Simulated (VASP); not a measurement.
## P: single point with PBEsol

P, a slab with vacuum:

```xyz
4
Lattice="3.0216 0.0000 0.0000 0.0000 32.0848 0.0000 0.0000 0.0000 4.4369" Properties=species:S:1:pos:R:3 pbc="T T T"
P     0.0000   31.1122    2.5850
P     0.0000    0.9726    1.8519
P     1.5108    0.9726    0.3666
P     1.5108   31.1122    4.0703
```

This cell differs from its parent crystal: strain -0.080 along x and y, +0.000 along z.

```json
{"Program": "VASP 6.6.1", "Task": "single point", "Functional": "PBEsol", "Potentials or basis": "VASP PAW PBE potentials, release 64 (P)", "Cutoff": "520 eV", "k mesh": "8 × 1 × 6", "Occupations": "gaussian, width 0.05 eV", "Spin": "no spin polarisation"}
```

The largest force is 2.050 eV/Å and the band gap on the k mesh is 0.72 eV (least direct gap 1.08 eV).

Forces on the atoms (eV/Å):
```
P    0.000 -2.045 -0.135
P    0.000  2.045  0.135
P    0.000  2.045 -0.135
P    0.000 -2.045  0.135
```

Levels at points of the mesh, in eV from the valence-band top:
```
           k point  band 7  band 8  band 9  band 10  band 11  band 12  band 13  band 14
(0.00, 0.00, 0.00)   -2.91   -2.20   -0.76    -0.14     0.96     2.29     3.94     4.08
(0.50, 0.00, 0.00)   -3.08   -3.08   -2.11    -2.11     1.06     1.06     1.87     1.87
(0.00, 0.00, 0.50)   -1.90   -1.90   -1.52    -1.52     3.15     3.15     4.09     4.09
(0.50, 0.00, 0.50)   -5.07   -5.07   -1.03    -1.03     2.76     2.76     3.60     3.60
```

It took 3.2 min on 1 thread of Intel(R) Xeon(R) Platinum 8488C (Sapphire Rapids) (shared host), peak memory 0.5 GiB.

Caveat: the cell differs from its parent crystal (strain -0.080 along x and y, +0.000 along z); there is no dipole correction, which matters where the two faces differ; the PAW data sets were made with another functional, which shifts forces and pressure a little.
